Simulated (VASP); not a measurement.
# C in VASP: single point with PBE

Aim: the single point of C with PBE.

Program: VASP 6.6.1. These are calculated values, not measurements. Logs are shortened: lines on timing, memory, paths and dates and some standing lists are left out, and cuts for length are marked.

### 1 The cell of the first run

The cell holds a slab with vacuum, 16 atoms: a = 5.051 Å, b = 2.526 Å, c = 20.850 Å, α = 90.00°, β = 90.00°, γ = 90.00°.

### 2 Single point, PBE

INCAR reads:

```
SYSTEM = C
ALGO     = Normal         ! electronic algorithm
DIPOL    = 0.5 0.5 0.500
EDIFF    = 1E-6           ! SCF threshold, eV
ENCUT    = 520            ! plane-wave cutoff, eV
GGA      = PE             ! functional
GGA_COMPAT= .FALSE.      
IDIPOL   = 3            
ISIF     = 2              ! what is computed and relaxed
ISMEAR   = 0              ! smearing method
ISYM     = 0            
LASPH    = .TRUE.         ! aspherical terms in the spheres
LCHARG   = .FALSE.        ! write CHGCAR
LDIPOL   = .TRUE.       
LREAL    = .FALSE.        ! projectors in reciprocal space
LWAVE    = .FALSE.        ! write WAVECAR
NBANDS   = 46             ! bands
NELM     = 120            ! most SCF steps
NELMDL   = -8           
PREC     = Accurate       ! precision mode
SIGMA    = 0.03           ! smearing width, eV
```

KPOINTS reads:

```
k-points
0
G
  6 10 1
  0 0 0
```

POSCAR reads:

```
C
1.0
    5.0510419999      0.0000000000      0.0000000000
    0.0000000000      2.5255209498      0.0000000000
    0.0000000000      0.0000000000     20.8503455656
C
16
Direct
   -0.1118488619      0.0008428537      0.3589699879
    0.6150427418      1.0008351328      0.3578911757
    0.5183719341      0.5008218789      0.3900359799
   -0.0184020811      0.5008242031      0.3917210693
    0.2538107812      0.5008096222      0.4291443997
    0.7433268995      0.5008054361      0.4421836507
    0.7435194309      1.0008044282      0.4825068083
    0.2539056475      1.0008066513      0.4744216418
    0.4957682741      0.0007985625      0.5257397517
    0.0061542922      0.0008020055      0.5176547603
    0.0063492139      0.5008000142      0.5579779471
    0.4958635732      0.5007958310      0.5710169753
    0.7680768117      0.5007832812      0.6084401554
    0.2313029852      0.5007856301      0.6101257345
    0.1346349758      0.0007728460      0.6422714451
    0.8615267252      0.0007688056      0.6411903965
```

Potentials or basis: VASP PAW PBE potentials, release 64 (C).

On the command line:

```
$ cat potpaw_PBE.64/C/POTCAR > POTCAR
$ mpirun -np 1 vasp_std > vasp.out
```

OUTCAR:

```text
SYSTEM = C
   EDIFF = 1E-6
   ENCUT = 520
   GGA = PE
   ISIF = 2
   ISMEAR = 0
   ISYM = 0
   LASPH = .TRUE.
   LREAL = .FALSE.
   NELM = 120
   NELMDL = -8
   PREC = Accurate

 ion  position               nearest neighbor table
   1  0.888  0.001  0.359-   2 1.38   4 1.51   4 1.51
   2  0.615  0.001  0.358-   1 1.38   3 1.51   3 1.51
   3  0.518  0.501  0.390-   2 1.51   2 1.51   5 1.57   6 1.57
   4  0.982  0.501  0.392-   1 1.51   1 1.51   5 1.58   6 1.60
   5  0.254  0.501  0.429-   3 1.57   8 1.58   8 1.58   4 1.58
   6  0.743  0.501  0.442-   7 1.52   7 1.52   3 1.57   4 1.60
   7  0.744  0.001  0.483-  10 1.52   6 1.52   6 1.52   9 1.54
   8  0.254  0.001  0.474-  10 1.54   5 1.58   5 1.58   9 1.62
   9  0.496  0.001  0.526-   7 1.54  12 1.58  12 1.58   8 1.62
  10  0.006  0.001  0.518-   7 1.52  11 1.52  11 1.52   8 1.54
  11  0.006  0.501  0.558-  10 1.52  10 1.52  14 1.57  13 1.60
  12  0.496  0.501  0.571-  14 1.57   9 1.58   9 1.58  13 1.58
  13  0.768  0.501  0.608-  16 1.51  16 1.51  12 1.58  11 1.60
  14  0.231  0.501  0.610-  15 1.51  15 1.51  12 1.57  11 1.57
  15  0.135  0.001  0.642-  16 1.38  14 1.51  14 1.51
  16  0.862  0.001  0.641-  15 1.38  13 1.51  13 1.51

IMPORTANT INFORMATION: All symmetrisations will be switched off!
NOSYMM: (Re-)initialisation of all symmetry stuff for point group C_1.

----------------------------------------------------------------------------------------

                                     Primitive cell

  volume of cell :     265.9777

  direct lattice vectors                    reciprocal lattice vectors
     5.051042000  0.000000000  0.000000000     0.197978952  0.000000000  0.000000000
     0.000000000  2.525520950  0.000000000     0.000000000  0.395957911  0.000000000
     0.000000000  0.000000000 20.850345566     0.000000000  0.000000000  0.047960836

  length of vectors
     5.051042000  2.525520950 20.850345566     0.197978952  0.395957911  0.047960836

  position of ions in fractional coordinates (direct lattice)
     0.888151138  0.000842854  0.358969988
     0.615042742  0.000835133  0.357891176
     0.518371934  0.500821879  0.390035980
     0.981597919  0.500824203  0.391721069
     0.253810781  0.500809622  0.429144400
     0.743326899  0.500805436  0.442183651
[... 8 lines left out ...]
     0.134634976  0.000772846  0.642271445
     0.861526725  0.000768806  0.641190397

  ion indices of the primitive-cell ions
   primitive index   ion index
                 1           1
                 2           2
                 3           3
                 4           4
                 5           5
                 6           6
[... 8 lines left out ...]
                15          15
                16          16

----------------------------------------------------------------------------------------

 KPOINTS: k-points

Automatic generation of k-mesh.
 Grid dimensions read from file:
 generate k-points for:    6   10    1

 Generating k-lattice:

  Cartesian coordinates                     Fractional coordinates (reciprocal lattice)
     0.032996492  0.000000000  0.000000000     0.166666667  0.000000000  0.000000000
     0.000000000  0.039595791  0.000000000     0.000000000  0.100000000  0.000000000
     0.000000000  0.000000000  0.047960836     0.000000000  0.000000000  1.000000000

  Length of vectors
     0.032996492  0.039595791  0.047960836

  Shift w.r.t. Gamma in fractional coordinates (k-lattice)
     0.000000000  0.000000000  0.000000000

 Subroutine IBZKPT returns following result:
 ===========================================

 Found     32 irreducible k-points:

 Following reciprocal coordinates:
            Coordinates               Weight
  0.000000  0.000000  0.000000      1.000000
  0.166667  0.000000  0.000000      2.000000
  0.333333  0.000000  0.000000      2.000000
  0.500000  0.000000  0.000000      1.000000
  0.000000  0.100000  0.000000      2.000000
  0.166667  0.100000  0.000000      2.000000
[... 16 lines left out ...]
  0.000000  0.400000  0.000000      2.000000
  0.166667  0.400000  0.000000      2.000000
 [... further k-points ...]
   k-points           NKPTS =     32   k-points in BZ     NKDIM =     32   number of bands    NBANDS=     46
   number of dos      NEDOS =    301   number of ions     NIONS =     16
   total plane-waves  NPLWV = 128000
   dimension x,y,z NGX =    40 NGY =   20 NGZ =  160
   dimension x,y,z NGXF=    80 NGYF=   40 NGZF=  320
   ions per type =              16
   NGX,Y,Z   is equivalent  to a cutoff of  13.17, 13.17, 12.76 a.u.
   NGXF,Y,Z  is equivalent  to a cutoff of  26.33, 26.33, 25.51 a.u.
 SYSTEM =  C
   PREC   = accura    normal or accurate (medium, high low for compatibility)
   ISTART =      0    job   : 0-new  1-cont  2-samecut
   ICHARG =      2    charge: 1-file 2-atom 10-const
   ISPIN  =      1    spin polarized calculation?
   LNONCOLLINEAR =      F non collinear calculations
   LSORBIT =      F    spin-orbit coupling
   LASPH  =      T    aspherical Exc in radial PAW
   ENCUT  =  520.0 eV  38.22 Ry    6.18 a.u.   9.39  4.70 38.77*2*pi/ulx,y,z
   NELM   =    120;   NELMIN=  2; NELMDL= -8     # of ELM steps
   EDIFF  = 0.1E-05   stopping-criterion for ELM
   LREAL  =      F    real-space projection
   EDIFFG = 0.1E-04   stopping-criterion for IOM
   NSW    =      0    number of steps for IOM
   IBRION =     -1    ionic relax: 0-MD 1-quasi-New 2-CG
   NFREE  =      0    steps in history (QN), initial steepest desc. (CG)
   ISIF   =      2    stress and relaxation
   ISYM   =      0    0-nonsym 1-usesym 2-fastsym
   POTIM  = 0.5000    time-step for ionic-motion
   TEBEG  =    0.0;   TEEND  =   0.0 temperature during run
   PSTRESS=    0.0 pullay stress
   NELECT =      64.0000    total number of electrons
   NUPDOWN=      -1.0000    fix difference up-down
   EMIN   =  10.00;   EMAX   =-10.00  energy-range for DOS
   EFERMI =   0.00;   METHOD = LEGACY
   ISMEAR =     0;   SIGMA  =   0.03  broadening in eV -4-tet -1-fermi 0-gaus
   EFERMI_NEDOS =   21; number of points for ismear=-14 and -15
   IALGO  =     38    algorithm
   IMIX   =      4    mixing-type and parameters
     AMIX     =   0.40;   BMIX     =  1.00
     AMIX_MAG =   1.60;   BMIX_MAG =  1.00
  volume/ion in A,a.u.               =      16.62       112.18
  Fermi-wavevector in a.u.,A,eV,Ry     =   1.018247  1.924208 14.106884  1.036827
  Thomas-Fermi vector in A             =   2.151694
   LORBIT       =      0    0 simple, 1 ext, 2 COOP (PROOUT), +10 PAW based schemes
   GGA     = PE    functional components
   LHFCALC =     F    Hartree Fock is set to
   AEXX    =    0.0000 exact exchange contribution
   IVDW    =     0    specifies the selected vdW correction
   LEPSILON=     F    determine dielectric tensor
   LRPA    =     F    only Hartree local field effects (RPA)
 non-spin polarized calculation
 Gauss-broadening in eV      SIGMA  =   0.03
  energy-cutoff  :      520.00
  volume of cell :      265.98
 maximum number of plane-waves:      7201
 NGX is ok and might be reduce to    40

 dipolmoment           0.000000      0.000000     -0.000000 electrons x Angstroem

 number of electron      64.0000006 magnetization

 dipolmoment           0.000000      0.000000      0.000000 electrons x Angstroem

 Free energy of the ion-electron system (eV)
  ---------------------------------------------------
  ext. energy  EPLUGINS =         0.00000000
  ---------------------------------------------------
  free energy    TOTEN  =      -137.97013989 eV

  energy without entropy =     -137.97013989  energy(sigma->0) =     -137.97013989

 E-fermi :  -0.1964     XC(G=0):  -5.4201

 val. band max:       -0.3485591564   @ k =   0.5000   0.1000   0.0000
 cond. band min:       0.8564388296   @ k =   0.3333   0.5000   0.0000
 fundamental gap:      1.2049979861
 Fermi energy:        -0.1963587701

 k-point     1 :       0.0000    0.0000    0.0000
  band No.  band energies     occupation
      1     -21.7343      2.00000
      2     -20.7582      2.00000
      3     -18.7730      2.00000
      4     -17.1013      2.00000
      5     -16.9316      2.00000
      6     -15.8871      2.00000
[... 36 lines left out ...]
     43       5.9885      0.00000
     44       6.4108      0.00000

 k-point     2 :       0.1667    0.0000    0.0000
  band No.  band energies     occupation
      1     -21.6294      2.00000
      2     -20.6956      2.00000
      3     -18.8184      2.00000
      4     -18.1194      2.00000
      5     -16.8381      2.00000
      6     -15.4759      2.00000
[... 36 lines left out ...]
     43       6.1811      0.00000
     44       6.5401      0.00000

 k-point     3 :       0.3333    0.0000    0.0000
  band No.  band energies     occupation
      1     -21.3444      2.00000
      2     -20.5806      2.00000
      3     -19.2481      2.00000
      4     -18.6419      2.00000
      5     -17.3797      2.00000
      6     -15.7694      2.00000
[... 36 lines left out ...]
     43       6.5686      0.00000
     44       6.7867      0.00000

 k-point     4 :       0.5000    0.0000    0.0000
  band No.  band energies     occupation
      1     -21.1018      2.00000
      2     -20.5922      2.00000
      3     -19.5466      2.00000
      4     -18.7799      2.00000
      5     -17.5243      2.00000
      6     -15.9725      2.00000
[... 882 lines left out ...]
     43       8.1111      0.00000
     44       8.2119      0.00000

 k-point    23 :       0.0000    0.4000    0.0000
  band No.  band energies     occupation
      1     -18.8478      2.00000
      2     -17.9264      2.00000
      3     -16.2624      2.00000
      4     -15.1848      2.00000
      5     -14.7010      2.00000
      6     -14.2014      2.00000
[... 36 lines left out ...]
     43       7.7806      0.00000
     44       7.8828      0.00000

 k-point    24 :       0.1667    0.4000    0.0000
  band No.  band energies     occupation
      1     -18.7454      2.00000
      2     -17.8625      2.00000
      3     -16.2325      2.00000
      4     -15.5023      2.00000
      5     -15.0517      2.00000
      6     -14.5649      2.00000
[... 36 lines left out ...]
     43       8.1173      0.00000
     44       8.1744      0.00000

 [... further k-points ...]

 [bands above 44 left out]

------------------------ aborting loop because EDIFF is reached ----------------------------------------

 vacuum level on the upper side and lower side of the slab       (xc-potential included)        -0.098        -0.099

  FORCE on cell =-STRESS in cart. coord.  units (eV):
  Direction    XX          YY          ZZ          XY          YZ          ZX
  --------------------------------------------------------------------------------------
  -------------------------------------------------------------------------------------
  Total       -6.1966980      9.8528756      0.2695827     -0.0004945      0.0078950      0.0024715
  in kB      -37.3272249     59.3510447      1.6238931     -0.0029785      0.0475573      0.0148877
  external PRESSURE =       7.8825710 kB  Pullay stress =       0.0000000 kB

 VOLUME and BASIS-vectors are now :
 -----------------------------------------------------------------------------
  energy-cutoff  :      520.00
  volume of cell :      265.98
      direct lattice vectors                 reciprocal lattice vectors
     5.051042000  0.000000000  0.000000000     0.197978952  0.000000000  0.000000000
     0.000000000  2.525520950  0.000000000     0.000000000  0.395957911  0.000000000
     0.000000000  0.000000000 20.850345566     0.000000000  0.000000000  0.047960836

 POSITION                                       TOTAL-FORCE (eV/Angst)
 -----------------------------------------------------------------------------------
      4.48609      0.00213      7.48465         0.054135     -0.001805     -0.034405
      3.10661      0.00211      7.46215        -0.053504     -0.001026     -0.036688
      2.61832      1.26484      8.13238        -0.034332      0.000459      0.002604
      4.95809      1.26484      8.16752         0.033337      0.000748      0.011711
      1.28201      1.26481      8.94781        -0.002751      0.000383     -0.011216
      3.75458      1.26479      9.21968         0.001689      0.000875     -0.000202
[... 8 lines left out ...]
      0.68005      0.00195     13.39158         0.053342      0.001060      0.036277
      4.35161      0.00194     13.36904        -0.054343      0.001398      0.034799
 -----------------------------------------------------------------------------------
    total drift:                                0.000019     -0.000196     -0.000086

  FREE ENERGIE OF THE ION-ELECTRON SYSTEM (eV)
  ---------------------------------------------------
  free  energy   TOTEN  =      -137.9701398919 eV

  energy  without entropy=     -137.9701398919  energy(sigma->0) =     -137.97013989

 vacuum level on the upper side and lower side of the slab         5.190         5.190
```

Wall time 13 min (1 thread of Oxide Virtual Turin-like, shared host); peak memory 0.45 GiB.

Results:

```yaml
Free_energy: -137.9701 eV
Largest_force: 0.065 eV/Å
```

Forces on the atoms (eV/Å):
```
C    0.054 -0.002 -0.034
C   -0.054 -0.001 -0.037
C   -0.034  0.000  0.003
C    0.033  0.001  0.012
C   -0.003  0.000 -0.011
C    0.002  0.001  0.000
C   -0.008  0.000  0.006
C    0.013  0.000  0.001
C   -0.013  0.000 -0.001
C    0.008  0.000 -0.006
C   -0.002 -0.001  0.000
C    0.003  0.000  0.011
C   -0.033 -0.001 -0.012
C    0.034 -0.001 -0.003
C    0.053  0.001  0.036
C   -0.054  0.001  0.035
```
